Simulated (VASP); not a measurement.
# SnO (R-3m) in VASP: single point with PBE

Aim: the single point of SnO with PBE.

All numbers are computed with VASP 6.6.1; they aren't measurements. Logs are shortened: lines on timing, memory, paths and dates and some standing lists are left out, and cuts for length are marked.

**1. The cell of the first run**

Symmetry: R-3m, No. 166, trigonal system. The conventional cell has a = 3.647 Å, b = 3.647 Å, c = 8.580 Å, α = 90.00°, β = 90.00°, γ = 120.00°. Within 3.4 Å of Sn (site symmetry -3m) lie 6 O at 2.55 Å. Within 3.4 Å of O (site symmetry -3m) lie 6 Sn at 2.55 Å.

**2. Single point, PBE (epitaxial 111 strain +1.7%)**

File INCAR:

```
SYSTEM = SnO
PREC     = Accurate       ! precision mode
ENCUT    = 600            ! plane-wave cutoff, eV
EDIFF    = 1E-6           ! SCF threshold, eV
ISMEAR   = -1             ! smearing method
SIGMA    = 0.02           ! smearing width, eV
LREAL    = .False.        ! projectors in reciprocal space
LASPH    = .True.         ! aspherical terms in the spheres
NELM     = 120            ! most SCF steps
ALGO     = Normal         ! electronic algorithm
ISIF     = 2              ! what is computed and relaxed
LWAVE    = .False.        ! write WAVECAR
LCHARG   = .False.        ! write CHGCAR
GGA      = PE             ! functional
NBANDS   = 17             ! bands
GGA_COMPAT= .False.
```

File KPOINTS:

```
regular mesh
0
Gamma
  8 8 8
  0 0 0
```

File POSCAR:

```
SnO
1.0
   -0.0679629408      2.5108703740      2.5108703740
    2.5108703740     -0.0679629408      2.5108703740
    2.5108703740      2.5108703740     -0.0679629408
Sn O
1 1
Direct
    0.0000000000      0.0000000000      0.0000000000
    0.5000000000      0.5000000000      0.5000000000
```

Potentials or basis: VASP PAW PBE potentials, release 64 (Sn_d, O).

Run with:

```sh
> cat potpaw_PBE.64/Sn_d/POTCAR potpaw_PBE.64/O/POTCAR > POTCAR
> mpirun -np 1 vasp_std > vasp.out
```

OUTCAR:

```text
SYSTEM = SnO
   PREC = Accurate
   ENCUT = 600
   EDIFF = 1E-6
   ISMEAR = -1
   LREAL = .False.
   LASPH = .True.
   NELM = 120
   ISIF = 2
   GGA = PE

 ion  position               nearest neighbor table
   1  0.000  0.000  0.000-   2 2.55   2 2.55   2 2.55   2 2.55   2 2.55   2 2.55
   2  0.500  0.500  0.500-   1 2.55   1 2.55   1 2.55   1 2.55   1 2.55   1 2.55

  LATTYP: Found a trigonal (rhomboedric) cell.
 ALAT       =     3.5515572685
 COS(alpha) =     0.4727593339

  Lattice vectors:

 A1 = (  -0.0679629408,   2.5108703740,   2.5108703740)
 A2 = (   2.5108703740,  -0.0679629408,   2.5108703740)
 A3 = (   2.5108703740,   2.5108703740,  -0.0679629408)

Analysis of symmetry for initial positions (statically):
=====================================================================
 Subroutine PRICEL returns:
 Original cell was already a primitive cell.

 Routine SETGRP: Setting up the symmetry group for a
 trigonal (rhombohedral) supercell.

 Subroutine GETGRP returns: Found 12 space group operations
 (whereof 12 operations were pure point group operations)
 out of a pool of 12 trial point group operations.

The static configuration has the point symmetry D_3d.

Analysis of symmetry for dynamics (positions and initial velocities):
=====================================================================
 Subroutine PRICEL returns:
 Original cell was already a primitive cell.

 Routine SETGRP: Setting up the symmetry group for a
 trigonal (rhombohedral) supercell.

 Subroutine GETGRP returns: Found 12 space group operations
 (whereof 12 operations were pure point group operations)
 out of a pool of 12 trial point group operations.

The dynamic configuration has the point symmetry D_3d.

 Subroutine INISYM returns: Found 12 space group operations
 (whereof 12 operations are pure point group operations),
 and found     1 'primitive' translations

----------------------------------------------------------------------------------------

                                     Primitive cell

  volume of cell :      32.9445

  direct lattice vectors                    reciprocal lattice vectors
    -0.067962941  2.510870374  2.510870374    -0.191226121  0.196546130  0.196546130
     2.510870374 -0.067962941  2.510870374     0.196546130 -0.191226121  0.196546130
     2.510870374  2.510870374 -0.067962941     0.196546130  0.196546130 -0.191226121

  length of vectors
     3.551557268  3.551557268  3.551557268     0.337384339  0.337384339  0.337384339

  position of ions in fractional coordinates (direct lattice)
     0.000000000  0.000000000  0.000000000
     0.500000000  0.500000000  0.500000000

  ion indices of the primitive-cell ions
   primitive index   ion index
                 1           1
                 2           2

----------------------------------------------------------------------------------------

 KPOINTS: regular mesh

Automatic generation of k-mesh.
 Grid dimensions read from file:
 generate k-points for:    8    8    8

 Generating k-lattice:

  Cartesian coordinates                     Fractional coordinates (reciprocal lattice)
    -0.023903265  0.024568266  0.024568266     0.125000000 -0.000000000 -0.000000000
     0.024568266 -0.023903265  0.024568266    -0.000000000  0.125000000 -0.000000000
     0.024568266  0.024568266 -0.023903265    -0.000000000 -0.000000000  0.125000000

  Length of vectors
     0.042173042  0.042173042  0.042173042

  Shift w.r.t. Gamma in fractional coordinates (k-lattice)
     0.000000000  0.000000000  0.000000000

 Subroutine IBZKPT returns following result:
 ===========================================

 Found     65 irreducible k-points:

 Following reciprocal coordinates:
            Coordinates               Weight
  0.000000  0.000000  0.000000      1.000000
  0.125000  0.000000  0.000000      6.000000
  0.250000  0.000000  0.000000      6.000000
  0.375000  0.000000  0.000000      6.000000
  0.500000  0.000000  0.000000      3.000000
  0.125000  0.125000  0.000000      6.000000
[... 16 lines left out ...]
  0.250000  0.125000  0.125000      6.000000
  0.375000  0.125000  0.125000      6.000000
 [... further k-points ...]
   k-points           NKPTS =     65   k-points in BZ     NKDIM =     65   number of bands    NBANDS=     17
   number of dos      NEDOS =    301   number of ions     NIONS =      2
   total plane-waves  NPLWV =  21952
   dimension x,y,z NGX =    28 NGY =   28 NGZ =   28
   dimension x,y,z NGXF=    56 NGYF=   56 NGZF=   56
   ions per type =               1   1
   NGX,Y,Z   is equivalent  to a cutoff of  13.11, 13.11, 13.11 a.u.
   NGXF,Y,Z  is equivalent  to a cutoff of  26.21, 26.21, 26.21 a.u.
 SYSTEM =  SnO
   PREC   = accura    normal or accurate (medium, high low for compatibility)
   ISTART =      0    job   : 0-new  1-cont  2-samecut
   ICHARG =      2    charge: 1-file 2-atom 10-const
   ISPIN  =      1    spin polarized calculation?
   LNONCOLLINEAR =      F non collinear calculations
   LSORBIT =      F    spin-orbit coupling
   LASPH  =      T    aspherical Exc in radial PAW
   ENCUT  =  600.0 eV  44.10 Ry    6.64 a.u.   7.09  7.09  7.09*2*pi/ulx,y,z
   NELM   =    120;   NELMIN=  2; NELMDL= -5     # of ELM steps
   EDIFF  = 0.1E-05   stopping-criterion for ELM
   LREAL  =      F    real-space projection
   EDIFFG = 0.1E-04   stopping-criterion for IOM
   NSW    =      0    number of steps for IOM
   IBRION =     -1    ionic relax: 0-MD 1-quasi-New 2-CG
   NFREE  =      0    steps in history (QN), initial steepest desc. (CG)
   ISIF   =      2    stress and relaxation
   ISYM   =      2    0-nonsym 1-usesym 2-fastsym
   POTIM  = 0.5000    time-step for ionic-motion
   TEBEG  =    0.0;   TEEND  =   0.0 temperature during run
   PSTRESS=    0.0 pullay stress
   NELECT =      20.0000    total number of electrons
   NUPDOWN=      -1.0000    fix difference up-down
   EMIN   =  10.00;   EMAX   =-10.00  energy-range for DOS
   EFERMI =   0.00;   METHOD = LEGACY
   ISMEAR =    -1;   SIGMA  =   0.02  broadening in eV -4-tet -1-fermi 0-gaus
   EFERMI_NEDOS =   21; number of points for ismear=-14 and -15
   IALGO  =     38    algorithm
   IMIX   =      4    mixing-type and parameters
     AMIX     =   0.40;   BMIX     =  1.00
     AMIX_MAG =   1.60;   BMIX_MAG =  1.00
  volume/ion in A,a.u.               =      16.47       111.16
  Fermi-wavevector in a.u.,A,eV,Ry     =   1.386193  2.619526 26.144030  1.921532
  Thomas-Fermi vector in A             =   2.510532
   LORBIT       =      0    0 simple, 1 ext, 2 COOP (PROOUT), +10 PAW based schemes
   GGA     = PE    functional components
   LHFCALC =     F    Hartree Fock is set to
   AEXX    =    0.0000 exact exchange contribution
   IVDW    =     0    specifies the selected vdW correction
   LEPSILON=     F    determine dielectric tensor
   LRPA    =     F    only Hartree local field effects (RPA)
 non-spin polarized calculation
  energy-cutoff  :      600.00
  volume of cell :       32.94
 maximum number of plane-waves:      1130
   NGX = 15   NGY = 15   NGZ = 15

 number of electron      19.9999997 magnetization

 Free energy of the ion-electron system (eV)
  ---------------------------------------------------
  ext. energy  EPLUGINS =         0.00000000
  ---------------------------------------------------
  free energy    TOTEN  =       -10.47479921 eV

  energy without entropy =      -10.47479921  energy(sigma->0) =      -10.47479921

 E-fermi :   7.8371     XC(G=0): -10.7989

 val. band max:        7.4388547277   @ k =  -0.2500   0.2500   0.0000
 cond. band min:       8.2092682401   @ k =   0.5000   0.5000   0.3750
 fundamental gap:      0.7704135124
 Fermi energy:         7.8371490314

 k-point     1 :       0.0000    0.0000    0.0000
  band No.  band energies     occupation
      1     -13.8111      2.00000
      2     -13.8111      2.00000
      3     -13.8028      2.00000
      4     -13.7388      2.00000
      5     -13.7388      2.00000
      6     -10.8935      2.00000
[... 9 lines left out ...]
     16      18.1720      0.00000
     17      18.3956      0.00000

 k-point     2 :       0.1250    0.0000    0.0000
  band No.  band energies     occupation
      1     -13.8088      2.00000
      2     -13.8073      2.00000
      3     -13.7967      2.00000
      4     -13.7405      2.00000
      5     -13.7399      2.00000
      6     -10.8116      2.00000
[... 9 lines left out ...]
     16      18.8318      0.00000
     17      20.6885      0.00000

 k-point     3 :       0.2500    0.0000    0.0000
  band No.  band energies     occupation
      1     -13.8073      2.00000
      2     -13.8043      2.00000
      3     -13.7859      2.00000
      4     -13.7370      2.00000
      5     -13.7359      2.00000
      6     -10.6042      2.00000
[... 9 lines left out ...]
     16      19.9921      0.00000
     17      22.8890      0.00000

 k-point     4 :       0.3750    0.0000    0.0000
  band No.  band energies     occupation
      1     -13.8095      2.00000
      2     -13.8075      2.00000
      3     -13.7861      2.00000
      4     -13.7237      2.00000
      5     -13.7212      2.00000
      6     -10.3813      2.00000
[... 9 lines left out ...]
     16      21.3117      0.00000
     17      22.5321      0.00000

 k-point     5 :       0.5000    0.0000    0.0000
  band No.  band energies     occupation
      1     -13.8131      2.00000
      2     -13.8082      2.00000
      3     -13.7880      2.00000
      4     -13.7170      2.00000
      5     -13.7124      2.00000
      6     -10.2839      2.00000
[... 9 lines left out ...]
     16      21.8979      0.00000
     17      22.1708      0.00000

 k-point     6 :       0.1250    0.1250    0.0000
  band No.  band energies     occupation
      1     -13.8151      2.00000
      2     -13.7968      2.00000
      3     -13.7927      2.00000
      4     -13.7553      2.00000
      5     -13.7334      2.00000
      6     -10.7760      2.00000
[... 9 lines left out ...]
     16      19.6511      0.00000
     17      21.0597      0.00000

 k-point     7 :       0.2500    0.1250   -0.0000
  band No.  band energies     occupation
      1     -13.8183      2.00000
      2     -13.7930      2.00000
      3     -13.7766      2.00000
      4     -13.7681      2.00000
      5     -13.7274      2.00000
      6     -10.5942      2.00000
[... 9 lines left out ...]
     16      20.9949      0.00000
     17      23.2618      0.00000

 k-point     8 :       0.3750    0.1250    0.0000
  band No.  band energies     occupation
      1     -13.8226      2.00000
      2     -13.8004      2.00000
      3     -13.7764      2.00000
      4     -13.7533      2.00000
      5     -13.7164      2.00000
      6     -10.3603      2.00000
[... 9 lines left out ...]
     16      21.9352      0.00000
     17      23.5496      0.00000
[... 203 lines left out ...]
      1     -13.9526      2.00000
      2     -13.8408      2.00000
      3     -13.7228      2.00000
      4     -13.7205      2.00000
      5     -13.7058      2.00000
      6      -9.8762      2.00000
[... 9 lines left out ...]
     16      24.6897      0.00000
     17      25.3563      0.00000

 k-point    20 :      -0.3750    0.3750    0.0000
  band No.  band energies     occupation
      1     -13.9227      2.00000
      2     -13.8178      2.00000
      3     -13.7364      2.00000
      4     -13.7257      2.00000
      5     -13.7236      2.00000
      6      -9.8961      2.00000
[... 9 lines left out ...]
     16      23.3167      0.00000
     17      23.6231      0.00000

 k-point    21 :       0.5000    0.5000    0.0000
  band No.  band energies     occupation
      1     -13.9821      2.00000
      2     -13.8513      2.00000
      3     -13.7131      2.00000
      4     -13.7100      2.00000
      5     -13.7005      2.00000
      6      -9.8053      2.00000
[... 9 lines left out ...]
     16      26.2543      0.00000
     17      27.1342      0.00000

 k-point    22 :       0.1250    0.1250    0.1250
  band No.  band energies     occupation
      1     -13.8030      2.00000
      2     -13.8010      2.00000
      3     -13.8010      2.00000
      4     -13.7431      2.00000
      5     -13.7431      2.00000
      6     -10.8049      2.00000
[... 9 lines left out ...]
     16      18.2037      0.00000
     17      21.3244      0.00000

 k-point    23 :       0.2500    0.1250    0.1250
  band No.  band energies     occupation
      1     -13.8067      2.00000
      2     -13.7954      2.00000
      3     -13.7847      2.00000
      4     -13.7536      2.00000
      5     -13.7399      2.00000
      6     -10.6715      2.00000
[... 9 lines left out ...]
     16      19.6625      0.00000
     17      23.1878      0.00000

 k-point    24 :       0.3750    0.1250    0.1250
  band No.  band energies     occupation
      1     -13.8050      2.00000
      2     -13.7936      2.00000
      3     -13.7856      2.00000
      4     -13.7483      2.00000
      5     -13.7342      2.00000
      6     -10.4421      2.00000
[... 9 lines left out ...]
     16      20.5203      0.00000
     17      23.8385      0.00000

 [... further k-points ...]

------------------------ aborting loop because EDIFF is reached ----------------------------------------

  FORCE on cell =-STRESS in cart. coord.  units (eV):
  Direction    XX          YY          ZZ          XY          YZ          ZX
  --------------------------------------------------------------------------------------
  -------------------------------------------------------------------------------------
  Total        0.2615664      0.2615664      0.2615664      0.0983170      0.0983170      0.0983170
  in kB       12.7206570     12.7206570     12.7206570      4.7814133      4.7814133      4.7814133
  external PRESSURE =      12.7206570 kB  Pullay stress =       0.0000000 kB

 VOLUME and BASIS-vectors are now :
 -----------------------------------------------------------------------------
  energy-cutoff  :      600.00
  volume of cell :       32.94
      direct lattice vectors                 reciprocal lattice vectors
    -0.067962941  2.510870374  2.510870374    -0.191226121  0.196546130  0.196546130
     2.510870374 -0.067962941  2.510870374     0.196546130 -0.191226121  0.196546130
     2.510870374  2.510870374 -0.067962941     0.196546130  0.196546130 -0.191226121

 POSITION                                       TOTAL-FORCE (eV/Angst)
 -----------------------------------------------------------------------------------
      0.00000      0.00000      0.00000         0.000000      0.000000      0.000000
      2.47689      2.47689      2.47689        -0.000000      0.000000     -0.000000
 -----------------------------------------------------------------------------------
    total drift:                                0.000000      0.000000      0.000000

  FREE ENERGIE OF THE ION-ELECTRON SYSTEM (eV)
  ---------------------------------------------------
  free  energy   TOTEN  =       -10.4747992064 eV

  energy  without entropy=      -10.4747992062  energy(sigma->0) =      -10.47479921
```

Wall time 67 s (1 thread of AMD EPYC, shared host); peak memory 0.15 GiB.

What came out:

```
Free energy            : -10.4748 eV
Pressure               : 1.3 GPa
Band gap on the k mesh : 0.77 eV (least direct gap 0.86 eV)
```

Stress tensor (GPa, compression positive):
```
1.27 0.48 0.48
0.48 1.27 0.48
0.48 0.48 1.27
```

Levels at points of the mesh, in eV from the valence-band top:
```tsv
k point	band 8	band 9	band 10	band 11	band 12	band 13
(0.00, 0.00, 0.00)	-3.04	-3.04	-2.82	7.89	7.89	8.06
(0.50, 0.00, 0.00)	-2.79	-2.70	-0.46	1.01	4.63	4.86
(0.50, 0.50, 0.00)	-4.37	-4.18	-3.93	3.79	5.46	5.98
(0.50, 0.50, 0.50)	-2.85	-2.85	-0.67	1.03	4.23	4.23
```

Caveat: the cell differs from its parent crystal (epitaxial 111 strain +1.7%); the structure was generated, so it needn't be the stable form of SnO; semilocal functionals underestimate gaps, and a narrow one can read as zero; spin-orbit coupling is left out, which moves the levels of the heavy elements.
